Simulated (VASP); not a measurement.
# ScAl3 (Pmm2) in VASP: single point with PBE

Aim: the single point of ScAl3 with PBE.

Program: VASP 6.6.1. These are calculated values, not measurements. Logs are shortened: lines on timing, memory, paths and dates and some standing lists are left out, and cuts for length are marked.

**1. The cell of the first run**

The structure is orthorhombic, space group Pmm2 (No. 25). The conventional cell has a = 3.867 Å, b = 4.062 Å, c = 4.161 Å, α = 90.00°, β = 90.00°, γ = 90.00°. Sc (site symmetry mm2) has 12 Al at 2.80 to 2.93 Å within 3.7 Å. Within 3.7 Å of Al (site symmetry mm2) lie 8 Al at 2.80 to 2.85 Å and 4 Sc at 2.88 to 2.93 Å. Al (site symmetry mm2) has 8 Al at 2.80 to 2.96 Å and 4 Sc at 2.82 to 2.86 Å within 3.7 Å. Al (site symmetry mm2) has 4 Sc at 2.80 Å and 8 Al at 2.83 to 2.96 Å within 3.7 Å.

**2. Single point, PBE (strained and its atoms moved)**

Contents of INCAR:

```
SYSTEM = ScAl3
PREC     = Accurate       ! precision mode
ENCUT    = 520            ! plane-wave cutoff, eV
EDIFF    = 1E-7           ! SCF threshold, eV
ISMEAR   = 0              ! smearing method
SIGMA    = 0.1            ! smearing width, eV
LREAL    = .False.        ! projectors in reciprocal space
LASPH    = .True.         ! aspherical terms in the spheres
NELM     = 80             ! most SCF steps
ALGO     = Fast           ! electronic algorithm
ISIF     = 2              ! what is computed and relaxed
LWAVE    = .False.        ! write WAVECAR
LCHARG   = .True.         ! write CHGCAR
GGA      = PE             ! functional
LELF     = .True.         ! ELF
LVHAR    = .True.       
NBANDS   = 18             ! bands
```

Contents of KPOINTS:

```
Automatic mesh
0
Gamma
  10 10 10
  0 0 0
```

Contents of POSCAR:

```
ScAl3
1.0
    4.0623804131      0.0000000000      0.0000000000
    0.0000000000      3.8666153565      0.0000000000
    0.0000000000      0.0000000000      4.1614279663
Sc Al
1 3
Direct
    0.0000000000      0.0000000000     -0.0027088706
    0.5000000000      0.0000000000      0.5051065586
    0.0000000000      0.5000000000      0.4893367916
    0.5000000000      0.5000000000      0.0082655204
```

Potentials or basis: VASP PAW PBE potentials, release 64 (Sc_sv, Al).

The run is started by

```sh
> cat potpaw_PBE.64/Sc_sv/POTCAR potpaw_PBE.64/Al/POTCAR > POTCAR
> mpirun -np 1 vasp_std > vasp.out
```

OUTCAR:

```text
SYSTEM = ScAl3
   PREC = Accurate
   ENCUT = 520
   EDIFF = 1E-7
   ISMEAR = 0
   LREAL = .False.
   LASPH = .True.
   NELM = 80
   ISIF = 2
   GGA = PE

 ion  position               nearest neighbor table
   1  0.000  0.000  0.997-   4 2.80   4 2.80   4 2.80   4 2.80   3 2.82   3 2.82   3 2.86   3 2.86
                             2 2.88   2 2.88   2 2.93   2 2.93
   2  0.500  0.000  0.505-   3 2.80   3 2.80   3 2.80   3 2.80   4 2.83   4 2.83   4 2.85   4 2.85
                             1 2.88   1 2.88   1 2.93   1 2.93
   3  0.000  0.500  0.489-   2 2.80   2 2.80   2 2.80   2 2.80   1 2.82   1 2.82   4 2.85   4 2.85
                             1 2.86   1 2.86   4 2.96   4 2.96
   4  0.500  0.500  0.008-   1 2.80   1 2.80   1 2.80   1 2.80   2 2.83   2 2.83   2 2.85   2 2.85
                             3 2.85   3 2.85   3 2.96   3 2.96

  LATTYP: Found a simple orthorhombic cell.
 ALAT       =     3.8666153565
 B/A-ratio  =     1.0506295658
 C/A-ratio  =     1.0762456522

  Lattice vectors:

 A1 = (   0.0000000000,  -3.8666153565,   0.0000000000)
 A2 = (   4.0623804131,   0.0000000000,   0.0000000000)
 A3 = (   0.0000000000,   0.0000000000,   4.1614279663)

Analysis of symmetry for initial positions (statically):
=====================================================================
 Subroutine PRICEL returns:
 Original cell was already a primitive cell.

 Routine SETGRP: Setting up the symmetry group for a
 simple orthorhombic supercell.

 Subroutine GETGRP returns: Found  4 space group operations
 (whereof  4 operations were pure point group operations)
 out of a pool of  8 trial point group operations.

The static configuration has the point symmetry C_2v.

Analysis of symmetry for dynamics (positions and initial velocities):
=====================================================================
 Subroutine PRICEL returns:
 Original cell was already a primitive cell.

 Routine SETGRP: Setting up the symmetry group for a
 simple orthorhombic supercell.

 Subroutine GETGRP returns: Found  4 space group operations
 (whereof  4 operations were pure point group operations)
 out of a pool of  8 trial point group operations.

The dynamic configuration has the point symmetry C_2v.

 Subroutine INISYM returns: Found  4 space group operations
 (whereof  4 operations are pure point group operations),
 and found     1 'primitive' translations

----------------------------------------------------------------------------------------

                                     Primitive cell

  volume of cell :      65.3663

  direct lattice vectors                    reciprocal lattice vectors
     4.062380413  0.000000000  0.000000000     0.246161092  0.000000000  0.000000000
     0.000000000  3.866615357  0.000000000     0.000000000  0.258624122  0.000000000
     0.000000000  0.000000000  4.161427966     0.000000000  0.000000000  0.240302129

  length of vectors
     4.062380413  3.866615357  4.161427966     0.246161092  0.258624122  0.240302129

  position of ions in fractional coordinates (direct lattice)
     0.000000000  0.000000000  0.997291129
     0.500000000  0.000000000  0.505106559
     0.000000000  0.500000000  0.489336792
     0.500000000  0.500000000  0.008265520

  ion indices of the primitive-cell ions
   primitive index   ion index
                 1           1
                 2           2
                 3           3
                 4           4

----------------------------------------------------------------------------------------

 KPOINTS: Automatic mesh

Automatic generation of k-mesh.
 Grid dimensions read from file:
 generate k-points for:   10   10   10

 Generating k-lattice:

  Cartesian coordinates                     Fractional coordinates (reciprocal lattice)
     0.024616109  0.000000000  0.000000000     0.100000000  0.000000000  0.000000000
     0.000000000  0.025862412  0.000000000     0.000000000  0.100000000  0.000000000
     0.000000000  0.000000000  0.024030213     0.000000000  0.000000000  0.100000000

  Length of vectors
     0.024616109  0.025862412  0.024030213

  Shift w.r.t. Gamma in fractional coordinates (k-lattice)
     0.000000000  0.000000000  0.000000000

 Subroutine IBZKPT returns following result:
 ===========================================

 Found    216 irreducible k-points:

 Following reciprocal coordinates:
            Coordinates               Weight
  0.000000  0.000000  0.000000      1.000000
  0.100000  0.000000  0.000000      2.000000
  0.200000  0.000000  0.000000      2.000000
  0.300000  0.000000  0.000000      2.000000
  0.400000  0.000000  0.000000      2.000000
  0.500000  0.000000  0.000000      1.000000
[... 16 lines left out ...]
  0.400000  0.300000  0.000000      4.000000
  0.500000  0.300000  0.000000      2.000000
 [... further k-points ...]
   k-points           NKPTS =    216   k-points in BZ     NKDIM =    216   number of bands    NBANDS=     18
   number of dos      NEDOS =    301   number of ions     NIONS =      4
   total plane-waves  NPLWV =  28800
   dimension x,y,z NGX =    30 NGY =   30 NGZ =   32
   dimension x,y,z NGXF=    60 NGYF=   60 NGZF=   64
   ions per type =               1   3
   NGX,Y,Z   is equivalent  to a cutoff of  12.28, 12.90, 12.78 a.u.
   NGXF,Y,Z  is equivalent  to a cutoff of  24.55, 25.80, 25.57 a.u.
 SYSTEM =  ScAl3
   PREC   = accura    normal or accurate (medium, high low for compatibility)
   ISTART =      0    job   : 0-new  1-cont  2-samecut
   ICHARG =      2    charge: 1-file 2-atom 10-const
   ISPIN  =      1    spin polarized calculation?
   LNONCOLLINEAR =      F non collinear calculations
   LSORBIT =      F    spin-orbit coupling
   LASPH  =      T    aspherical Exc in radial PAW
   ENCUT  =  520.0 eV  38.22 Ry    6.18 a.u.   7.55  7.19  7.74*2*pi/ulx,y,z
   NELM   =     80;   NELMIN=  2; NELMDL= -5     # of ELM steps
   EDIFF  = 0.1E-06   stopping-criterion for ELM
   LREAL  =      F    real-space projection
   EDIFFG = 0.1E-05   stopping-criterion for IOM
   NSW    =      0    number of steps for IOM
   IBRION =     -1    ionic relax: 0-MD 1-quasi-New 2-CG
   NFREE  =      0    steps in history (QN), initial steepest desc. (CG)
   ISIF   =      2    stress and relaxation
   ISYM   =      2    0-nonsym 1-usesym 2-fastsym
   POTIM  = 0.5000    time-step for ionic-motion
   TEBEG  =    0.0;   TEEND  =   0.0 temperature during run
   PSTRESS=    0.0 pullay stress
   NELECT =      20.0000    total number of electrons
   NUPDOWN=      -1.0000    fix difference up-down
   EMIN   =  10.00;   EMAX   =-10.00  energy-range for DOS
   EFERMI =   0.00;   METHOD = LEGACY
   ISMEAR =     0;   SIGMA  =   0.10  broadening in eV -4-tet -1-fermi 0-gaus
   EFERMI_NEDOS =   21; number of points for ismear=-14 and -15
   IALGO  =     68    algorithm
   IMIX   =      4    mixing-type and parameters
     AMIX     =   0.40;   BMIX     =  1.00
     AMIX_MAG =   1.60;   BMIX_MAG =  1.00
  volume/ion in A,a.u.               =      16.34       110.28
  Fermi-wavevector in a.u.,A,eV,Ry     =   1.103147  2.084646 16.557392  1.216934
  Thomas-Fermi vector in A             =   2.239601
   LORBIT       =      0    0 simple, 1 ext, 2 COOP (PROOUT), +10 PAW based schemes
   GGA     = PE    functional components
   LHFCALC =     F    Hartree Fock is set to
   AEXX    =    0.0000 exact exchange contribution
   IVDW    =     0    specifies the selected vdW correction
   LEPSILON=     F    determine dielectric tensor
   LRPA    =     F    only Hartree local field effects (RPA)
 non-spin polarized calculation
 RMM-DIIS sequential band-by-band and
 Gauss-broadening in eV      SIGMA  =   0.10
  energy-cutoff  :      520.00
  volume of cell :       65.37
 maximum number of plane-waves:      1784
   NGX = 15   NGY = 15   NGZ = 15

 number of electron      19.9999999 magnetization

 Free energy of the ion-electron system (eV)
  ---------------------------------------------------
  ext. energy  EPLUGINS =         0.00000000
  ---------------------------------------------------
  free energy    TOTEN  =       -19.13558831 eV

  energy without entropy =      -19.12848419  energy(sigma->0) =      -19.13203625

 E-fermi :   7.6734     XC(G=0): -10.5881

 val. band max:        7.6715615926   @ k =   0.5000   0.1000   0.1000
 cond. band min:       7.6809265483   @ k =   0.3000   0.3000   0.0000
 fundamental gap:      0.0093649557
 Fermi energy:         7.6733949151

 k-point     1 :       0.0000    0.0000    0.0000
  band No.  band energies     occupation
      1     -41.1472      2.00000
      2     -19.8899      2.00000
      3     -19.8755      2.00000
      4     -19.8361      2.00000
      5      -2.5894      2.00000
      6       4.6549      2.00000
[... 10 lines left out ...]
     17      13.0435      0.00000
     18      13.3484      0.00000

 k-point     2 :       0.1000    0.0000    0.0000
  band No.  band energies     occupation
      1     -41.1471      2.00000
      2     -19.8896      2.00000
      3     -19.8791      2.00000
      4     -19.8359      2.00000
      5      -2.4954      2.00000
      6       4.0870      2.00000
[... 10 lines left out ...]
     17      13.0631      0.00000
     18      13.4989      0.00000

 k-point     3 :       0.2000    0.0000    0.0000
  band No.  band energies     occupation
      1     -41.1467      2.00000
      2     -19.8888      2.00000
      3     -19.8884      2.00000
      4     -19.8352      2.00000
      5      -2.2168      2.00000
      6       2.9542      2.00000
[... 10 lines left out ...]
     17      13.2557      0.00000
     18      13.3479      0.00000

 k-point     4 :       0.3000    0.0000    0.0000
  band No.  band energies     occupation
      1     -41.1463      2.00000
      2     -19.8999      2.00000
      3     -19.8879      2.00000
      4     -19.8344      2.00000
      5      -1.7643      2.00000
      6       1.8116      2.00000
[... 10 lines left out ...]
     17      12.7001      0.00000
     18      13.7278      0.00000

 k-point     5 :       0.4000    0.0000    0.0000
  band No.  band energies     occupation
      1     -41.1459      2.00000
      2     -19.9091      2.00000
      3     -19.8872      2.00000
      4     -19.8338      2.00000
      5      -1.1698      2.00000
      6       0.7857      2.00000
[... 10 lines left out ...]
     17      12.1296      0.00000
     18      13.3767      0.00000

 k-point     6 :       0.5000    0.0000    0.0000
  band No.  band energies     occupation
      1     -41.1457      2.00000
      2     -19.9127      2.00000
      3     -19.8869      2.00000
      4     -19.8335      2.00000
      5      -0.6980      2.00000
      6       0.1680      2.00000
[... 307 lines left out ...]
 k-point    21 :       0.2000    0.3000    0.0000
  band No.  band energies     occupation
      1     -41.1449      2.00000
      2     -19.8855      2.00000
      3     -19.8844      2.00000
      4     -19.8724      2.00000
      5      -1.3246      2.00000
      6       2.4950      2.00000
[... 10 lines left out ...]
     17      12.4815      0.00000
     18      13.2735      0.00000

 k-point    22 :       0.3000    0.3000    0.0000
  band No.  band energies     occupation
      1     -41.1444      2.00000
      2     -19.8952      2.00000
      3     -19.8846      2.00000
      4     -19.8710      2.00000
      5      -0.9044      2.00000
      6       2.5654      2.00000
[... 10 lines left out ...]
     17      12.2663      0.00000
     18      13.9371      0.00000

 k-point    23 :       0.4000    0.3000    0.0000
  band No.  band energies     occupation
      1     -41.1441      2.00000
      2     -19.9039      2.00000
      3     -19.8838      2.00000
      4     -19.8699      2.00000
      5      -0.3647      2.00000
      6       1.6121      2.00000
[... 10 lines left out ...]
     17      12.5490      0.00000
     18      14.1717      0.00000

 k-point    24 :       0.5000    0.3000    0.0000
  band No.  band energies     occupation
      1     -41.1440      2.00000
      2     -19.9072      2.00000
      3     -19.8836      2.00000
      4     -19.8695      2.00000
      5       0.0243      2.00000
      6       1.0830      2.00000
[... 10 lines left out ...]
     17      12.7621      0.00000
     18      13.9158      0.00000

 [... further k-points ...]
[... 5 lines left out ...]
  --------------------------------------------------------------------------------------
  -------------------------------------------------------------------------------------
  Total        2.0171572      4.8855874      0.3831108      0.0000000      0.0000000      0.0000000
  in kB       49.4420415    119.7494230      9.3903328      0.0000000      0.0000000      0.0000000
  external PRESSURE =      59.5272658 kB  Pullay stress =       0.0000000 kB

 VOLUME and BASIS-vectors are now :
 -----------------------------------------------------------------------------
  energy-cutoff  :      520.00
  volume of cell :       65.37
      direct lattice vectors                 reciprocal lattice vectors
     4.062380413  0.000000000  0.000000000     0.246161092  0.000000000  0.000000000
     0.000000000  3.866615357  0.000000000     0.000000000  0.258624122  0.000000000
     0.000000000  0.000000000  4.161427966     0.000000000  0.000000000  0.240302129

 POSITION                                       TOTAL-FORCE (eV/Angst)
 -----------------------------------------------------------------------------------
      0.00000      0.00000      4.15016         0.000000      0.000000     -0.009454
      2.03119      0.00000      2.10196         0.000000      0.000000     -0.103351
      0.00000      1.93331      2.03634         0.000000      0.000000      0.309000
      2.03119      1.93331      0.03440         0.000000      0.000000     -0.196194
 -----------------------------------------------------------------------------------
    total drift:                               -0.000000     -0.000000      0.000184

  FREE ENERGIE OF THE ION-ELECTRON SYSTEM (eV)
  ---------------------------------------------------
  free  energy   TOTEN  =       -19.1355883051 eV

  energy  without entropy=      -19.1284841942  energy(sigma->0) =      -19.13203625
```

Run time: 3.6 min. Hardware: 1 thread of AMD EPYC 7R13 (Zen 3), shared host; peak memory 0.31 GiB.

Results:

- Free energy: -19.1356 eV
- Pressure: 6.0 GPa
- Largest force: 0.309 eV/Å
- Band gap on the k mesh: zero (bands 10 and 11 overlap by 3.68 eV)

Forces in eV/Å, atoms in the order of the input:
```
Sc   0.000  0.000 -0.009
Al   0.000  0.000 -0.103
Al   0.000  0.000  0.309
Al   0.000  0.000 -0.196
```

Caveat: the cell differs from its parent crystal (strained and its atoms moved); the stress differs along the axes, from 1 to 12 GPa.
